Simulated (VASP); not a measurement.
A run of VASP 6.6.1:

Contents of INCAR:

```
PREC     = Accurate       # precision mode
ENCUT    = 500            # plane-wave cutoff, eV
EDIFF    = 1E-6           # SCF threshold, eV
ISMEAR   = 0              # smearing method
SIGMA    = 0.2            # smearing width, eV
LREAL    = F              # projectors in reciprocal space
LASPH    = T              # aspherical terms in the spheres
NELM     = 120            # most SCF steps
ALGO     = Normal         # electronic algorithm
ISIF     = 2              # what is computed and relaxed
LWAVE    = F              # write WAVECAR
LCHARG   = F              # write CHGCAR
GGA      = PE             # functional
NBANDS   = 42             # bands
GGA_COMPAT= F
```

The input KPOINTS:

```
regular mesh
0
Gamma
  3 3 3
```

The input POSCAR:

```
Sn2GeTe4
1.0
   -4.0600901274      4.0600901274      3.5795910954
    4.0600901274     -4.0600901274      3.5795910954
    4.0600901274      4.0600901274     -3.5795910954
Sn Ge Te
2 1 4
Direct
    0.5000000000      0.0000000000      0.5000000000
    0.0000000000      0.5000000000      0.5000000000
    0.0000000000      0.0000000000      0.0000000000
    0.9513031249      0.0486968751      0.5000000000
    0.0486968751      0.5486968751      0.0973937501
    0.4513031249      0.9513031249      0.9026062499
    0.5486968751      0.4513031249      0.5000000000
```

Potentials or basis: VASP PAW PBE potentials, release 64 (Sn_d, Ge_d, Te).

Run with:

```bash
$ cat potpaw_PBE.64/Sn_d/POTCAR potpaw_PBE.64/Ge_d/POTCAR potpaw_PBE.64/Te/POTCAR > POTCAR
$ mpirun -np 1 vasp_std > vasp.out
```

Hardware: 1 thread of Intel Xeon 8481C, with other jobs on the host.

**Question.** Estimate the wall time of this run.

**Answer.** It took 97 s on 1 thread of Intel Xeon 8481C, with other jobs on the host, peak memory 0.37 GiB. Counts: scf iterations 13, k points 6.
